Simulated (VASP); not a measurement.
# SiO2 (P-1) in VASP: single point with LDA

Aim: the single point of SiO2 with LDA.

Everything below comes from runs of VASP 6.6.1. Logs are shortened: lines on timing, memory, paths and dates and some standing lists are left out, and cuts for length are marked.

### Step 1. The cell of the first run

The typed cell holds 12 atoms: a = 8.455 Å, b = 7.477 Å, c = 5.245 Å, α = 82.40°, β = 62.07°, γ = 36.65°.

### Step 2. Single point, LDA (biaxial strain in the a-b plane: -3.0 %)

The input, INCAR:

```
PREC = Accurate
ENCUT = 520
EDIFF = 1E-6
ISMEAR = 0
SIGMA = 0.02
LREAL = F
LASPH = T
NELM = 60
ALGO = Normal
ISIF = 2
LWAVE = F
LCHARG = T
GGA = CA
LELF = T
LVHAR = T
NBANDS = 44
```

The input, KPOINTS:

```
Automatic mesh
0
Gamma
  6 6 6
```

The input, POSCAR:

```
SiO2
1.0
    0.0000000000      4.5577659823      7.1216085038
    2.2767879609      0.0000000000      7.1216085038
    2.4434842237      4.6410374899     -0.0532930228
Si O
4 8
Direct
    0.5643610529      0.5623079605      0.9347493245
    0.3088886453      0.3142008139      0.6920988701
    0.6856389471      0.6876920395      0.3152506755
    0.9411113547      0.9357991861      0.5579011299
    0.6250000000      0.1250000000      0.6250000000
    0.6250000000      0.6250000000      0.1250000000
    0.6250000000      0.6250000000      0.6250000000
    0.1250000000      0.6250000000      0.6250000000
    0.1850394648      0.8141453316      0.1824085895
    0.8253580618      0.1784996818      0.8069992848
    0.4246419382      0.0715003182      0.4430007152
    0.0649605352      0.4358546684      0.0675914105
```

Potentials or basis: VASP PAW LDA potentials, release 64 (Si, O).

On the command line:

```sh
$ cat potpaw_LDA.64/Si/POTCAR potpaw_LDA.64/O/POTCAR > POTCAR
$ mpirun -np 1 vasp_std > vasp.out
```

OUTCAR:

```text
PREC = Accurate
   ENCUT = 520
   EDIFF = 1E-6
   ISMEAR = 0
   LREAL = F
   LASPH = T
   NELM = 60
   ISIF = 2
   GGA = CA

 ion  position               nearest neighbor table
   1  0.564  0.562  0.935-   6 1.57  10 1.59   7 1.59   9 1.60   4 2.93   4 2.99   3 3.14
   2  0.309  0.314  0.692-   8 1.56   5 1.57  11 1.59  12 1.62   3 2.93   3 2.99   4 3.12   4 3.13

   3  0.686  0.688  0.315-   6 1.57  11 1.59   7 1.59  12 1.60   2 2.93   2 2.99   1 3.14
   4  0.941  0.936  0.558-   8 1.56   5 1.57  10 1.59   9 1.62   1 2.93   1 2.99   2 3.12   2 3.13

   5  0.625  0.125  0.625-   2 1.57   4 1.57
   6  0.625  0.625  0.125-   1 1.57   3 1.57
   7  0.625  0.625  0.625-   1 1.59   3 1.59
   8  0.125  0.625  0.625-   2 1.56   4 1.56
   9  0.185  0.814  0.182-   1 1.60   4 1.62
  10  0.825  0.178  0.807-   1 1.59   4 1.59
  11  0.425  0.072  0.443-   3 1.59   2 1.59
  12  0.065  0.436  0.068-   3 1.60   2 1.62

  Warning from LATTYP: Got some problem with cell dimensions!
  Tried to take original basis but could not verify dimensions!
  LATTYP: Found a triclinic cell.
 ALAT       =     5.2452535001
 B/A-ratio  =     1.7540559463
 C/A-ratio  =     1.8962284090
 COS(alpha) =     0.0170002785
 COS(beta)  =     0.3279062871
 COS(gamma) =     0.8931461787

  Lattice vectors:

 A1 = (   2.4434842237,   4.6410374899,  -0.0532930228)
 A2 = (   0.1666962628,   9.1988034722,  -0.0532930228)
 A3 = (   6.9970601455,   0.0832715076,   7.0683154810)

Analysis of symmetry for initial positions (statically):
=====================================================================
 Subroutine PRICEL returns:
 Original cell was already a primitive cell.

 Routine SETGRP: Setting up the symmetry group for a
 triclinic supercell.

 Subroutine GETGRP returns: Found  2 space group operations
 (whereof  1 operations were pure point group operations)
 out of a pool of  2 trial point group operations.

The static configuration has the point symmetry C_1 .
 The point group associated with its full space group is S_2 .

Analysis of symmetry for dynamics (positions and initial velocities):
=====================================================================
 Subroutine PRICEL returns:
 Original cell was already a primitive cell.

[... 122 lines left out ...]
   ISPIN  =      1    spin polarized calculation?
   LNONCOLLINEAR =      F non collinear calculations
   LSORBIT =      F    spin-orbit coupling
   LASPH  =      T    aspherical Exc in radial PAW
   ENCUT  =  520.0 eV  38.22 Ry    6.18 a.u.  15.72 13.90  9.75*2*pi/ulx,y,z
   NELM   =     60;   NELMIN=  2; NELMDL= -5     # of ELM steps
   EDIFF  = 0.1E-05   stopping-criterion for ELM
   LREAL  =      F    real-space projection
[... 7 lines left out ...]
   TEBEG  =    0.0;   TEEND  =   0.0 temperature during run
   PSTRESS=    0.0 pullay stress
   NELECT =      64.0000    total number of electrons
   NUPDOWN=      -1.0000    fix difference up-down
   EMIN   =  10.00;   EMAX   =-10.00  energy-range for DOS
   EFERMI =   0.00;   METHOD = LEGACY
   ISMEAR =     0;   SIGMA  =   0.02  broadening in eV -4-tet -1-fermi 0-gaus
   EFERMI_NEDOS =   21; number of points for ismear=-14 and -15
   IALGO  =     38    algorithm
   IMIX   =      4    mixing-type and parameters
     AMIX     =   0.40;   BMIX     =  1.00
     AMIX_MAG =   1.60;   BMIX_MAG =  1.00
  volume/ion in A,a.u.               =      12.93        87.23
  Fermi-wavevector in a.u.,A,eV,Ry     =   1.218752  2.303107 20.209492  1.485356
  Thomas-Fermi vector in A             =   2.354027
   LORBIT       =      0    0 simple, 1 ext, 2 COOP (PROOUT), +10 PAW based schemes
   GGA     = CA    functional components
   LHFCALC =     F    Hartree Fock is set to
   AEXX    =    0.0000 exact exchange contribution
   IVDW    =     0    specifies the selected vdW correction
   LEPSILON=     F    determine dielectric tensor
   LRPA    =     F    only Hartree local field effects (RPA)
 non-spin polarized calculation
 Gauss-broadening in eV      SIGMA  =   0.02
  energy-cutoff  :      520.00
  volume of cell :      155.12
 maximum number of plane-waves:      4198
   NGX = 31   NGY = 27   NGZ = 19

 number of electron      64.0000005 magnetization

 Free energy of the ion-electron system (eV)
  ---------------------------------------------------
  ext. energy  EPLUGINS =         0.00000000
  ---------------------------------------------------
  free energy    TOTEN  =      -103.41030287 eV

  energy without entropy =     -103.41030287  energy(sigma->0) =     -103.41030287

 E-fermi :   0.7586     XC(G=0):  -9.5496

 val. band max:        0.6347675249   @ k =   0.0000   0.0000   0.0000
 cond. band min:       6.3696462631   @ k =   0.0000   0.0000   0.0000
 fundamental gap:      5.7348787382
 Fermi energy:         0.7586188217

 k-point     1 :       0.0000    0.0000    0.0000
  band No.  band energies     occupation
      1     -18.8168      2.00000
      2     -17.8321      2.00000
      3     -17.7194      2.00000
      4     -16.6269      2.00000
      5     -16.5730      2.00000
      6     -16.4221      2.00000
[... 1117 lines left out ...]
     43      12.1329      0.00000
     44      12.4411      0.00000

 [... further k-points ...]
[... 5 lines left out ...]
  --------------------------------------------------------------------------------------
  -------------------------------------------------------------------------------------
  Total        5.6953215      9.5154232      8.7760444     -2.7896846      1.0753385      3.6668723
  in kB       58.8261032     98.2833492     90.6464189    -28.8142247     11.1070071     37.8745622
  external PRESSURE =      82.5852904 kB  Pullay stress =       0.0000000 kB

 VOLUME and BASIS-vectors are now :
 -----------------------------------------------------------------------------
  energy-cutoff  :      520.00
  volume of cell :      155.12
      direct lattice vectors                 reciprocal lattice vectors
     0.000000000  4.557765982  7.121608504    -0.213075947  0.112965705  0.068120671
     2.276787961  0.000000000  7.121608504     0.214641846 -0.112183476  0.071796425
     2.443484224  4.641037490 -0.053293023     0.209252846  0.104530238 -0.066898421

 POSITION                                       TOTAL-FORCE (eV/Angst)
 -----------------------------------------------------------------------------------
      3.56430      6.91043      7.97388         0.191921     -0.580235      0.036910
      2.40650      4.61990      4.40052         0.524348      0.273886     -0.703026
      2.33604      4.58807      9.76352        -0.191921      0.580235     -0.036910
      3.49384      6.87861     13.33689        -0.524348     -0.273886      0.703026
      1.81178      5.74925      5.30790         0.000000     -0.000000      0.000000
      1.72843      3.42873      8.89535         0.000000     -0.000000      0.000000
      2.95017      5.74925      8.86870         0.000000     -0.000000      0.000000
      2.95017      3.47037      5.30790         0.000000     -0.000000      0.000000
      2.29935      1.68993      7.10608         0.330306     -0.178871     -0.265904
      2.37830      7.50710      7.10607        -0.208591      0.551381     -0.067317
      1.24526      3.99140      3.50972         0.208591     -0.551381      0.067317
      1.15751      0.60977      3.56301        -0.330306      0.178871      0.265904
 -----------------------------------------------------------------------------------
    total drift:                                0.000000      0.000000      0.000000

  FREE ENERGIE OF THE ION-ELECTRON SYSTEM (eV)
  ---------------------------------------------------
  free  energy   TOTEN  =      -103.4103028683 eV

  energy  without entropy=     -103.4103028683  energy(sigma->0) =     -103.41030287
```

OSZICAR:

```text
N       E                     dE             d eps       ncg     rms          rms(c)
DAV:   1     0.376588100884E+03    0.37659E+03   -0.33748E+04  9920   0.135E+03
DAV:   2    -0.906595175195E+02   -0.46725E+03   -0.45285E+03 12384   0.314E+02
DAV:   3    -0.117261745364E+03   -0.26602E+02   -0.26486E+02 12344   0.794E+01
DAV:   4    -0.117580678897E+03   -0.31893E+00   -0.31848E+00 12088   0.966E+00
DAV:   5    -0.117585942122E+03   -0.52632E-02   -0.52598E-02 12132   0.121E+00    0.319E+01
DAV:   6    -0.103817460048E+03    0.13768E+02   -0.50908E+01 11388   0.332E+01    0.160E+01
DAV:   7    -0.103555797283E+03    0.26166E+00   -0.15485E+00 11560   0.525E+00    0.543E+00
DAV:   8    -0.103430949813E+03    0.12485E+00   -0.92915E-02 12016   0.178E+00    0.210E+00
DAV:   9    -0.103409709530E+03    0.21240E-01   -0.32590E-02 12104   0.105E+00    0.312E-01
DAV:  10    -0.103410141467E+03   -0.43194E-03   -0.19076E-03 11688   0.246E-01    0.139E-01
DAV:  11    -0.103410294504E+03   -0.15304E-03   -0.24638E-04 11696   0.893E-02    0.355E-02
DAV:  12    -0.103410299080E+03   -0.45752E-05   -0.34569E-05 11936   0.453E-02    0.114E-02
DAV:  13    -0.103410302595E+03   -0.35155E-05   -0.65193E-06 11232   0.143E-02    0.562E-03
DAV:  14    -0.103410302868E+03   -0.27306E-06   -0.18489E-06  7896   0.803E-03
   1 F= -.10341030E+03 E0= -.10341030E+03  d E =-.115808E-20
```

It took 10 min on 1 thread of Intel Xeon 6975P-C (Granite Rapids), shared host; peak memory 0.64 GiB.

Results:

```yaml
Free_energy: -103.4103 eV
Pressure: 8.3 GPa
Largest_force: 0.919 eV/Å
Band_gap_on_the_k_mesh: 5.73 eV
```

Forces on the atoms (eV/Å):
```
Si   0.192 -0.580  0.037
Si   0.524  0.274 -0.703
Si  -0.192  0.580 -0.037
Si  -0.524 -0.274  0.703
O    0.000  0.000  0.000
O    0.000  0.000  0.000
O    0.000  0.000  0.000
O    0.000  0.000  0.000
O    0.330 -0.179 -0.266
O   -0.209  0.551 -0.067
O    0.209 -0.551  0.067
O   -0.330  0.179  0.266
```

Stress tensor (GPa, compression positive):
```
 5.88 -2.88  3.79
-2.88  9.83  1.11
 3.79  1.11  9.06
```

Caveat: the cell differs from its parent crystal (biaxial strain in the a-b plane: -3.0 %); the cell stands under pressure. A k mesh can miss the band edges.
